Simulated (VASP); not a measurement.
Here is a VASP 6.6.1 calculation.

Contents of POSCAR:

```
Zn2Co
1.0
    0.0000000000      2.6536457122      2.6536457122
    2.6536457122      0.0000000000      2.6536457122
    2.6536457122      2.6536457122      0.0000000000
Zn Co
2 1
Direct
    0.2500000000      0.2500000000      0.2500000000
    0.7500000000      0.7500000000      0.7500000000
    0.0000000000      0.0000000000      0.0000000000
```

Contents of INCAR.step1:

```
SYSTEM = Zn2Co
PREC = Accurate ; ENCUT = 600
ISMEAR = 0 ; SIGMA = 0.1
LREAL = .FALSE. ; LASPH = .TRUE.
NELM = 100 ; GGA = PE
ALGO = Normal ; EDIFF = 1E-4
LWAVE = .TRUE. ; LCHARG = .FALSE.
```

INCAR.step2

```
SYSTEM = Zn2Co
PREC = Accurate ; ENCUT = 600
EDIFF = 1E-6 ; ISMEAR = 0
SIGMA = 0.1 ; LREAL = .FALSE.
LASPH = .TRUE. ; NELM = 100
ALGO = Normal ; ISIF = 3
LWAVE = .FALSE. ; LCHARG = .FALSE.
METAGGA = R2SCAN ; LMIXTAU = .TRUE.
IBRION = 2 ; NSW = 90
EDIFFG = -0.04 ; ISTART = 1
```

The input KPOINTS:

```
Automatic mesh
0
G
  6 6 6
  0 0 0
```

Potentials or basis: VASP PAW PBE potentials, release 64 (Zn, Co).

Command:

```bash
$ cat potpaw_PBE.64/Zn/POTCAR potpaw_PBE.64/Co/POTCAR > POTCAR
$ cp INCAR.step1 INCAR
$ mpirun -np 1 vasp_std > vasp.out
$ cp INCAR.step2 INCAR
$ mpirun -np 1 vasp_std > vasp.out
```

What does it give for the band gap on the k mesh?

Zero (an odd number of electrons rules out a gap without spin polarisation).

Predict the relaxed volume.

14.45 Å³/atom.

Final structure:
```
Zn Co
1.0
     0.00000    2.78840    2.78840
     2.78840    0.00000    2.78840
     2.78840    2.78840    0.00000
Zn Co
2 1
Cartesian
  1.3942 1.3942 1.3942
  4.1826 4.1826 4.1826
  0.0000 0.0000 0.0000
```

Caveat: the volume moved by over 15 % at a fixed basis, so the end points are rough; the PAW data sets were made with another functional, which shifts forces and pressure a little; the run has no spin polarisation. Spin polarisation is off, so any magnetic state and its effect on volume and gap are missing.

Timing: the r2SCAN cell relaxation behind this (3 atoms in its input) took 2.7 min of wall time on one MPI rank of Intel Xeon Platinum 8488C (Sapphire Rapids). The host was shared with other jobs.
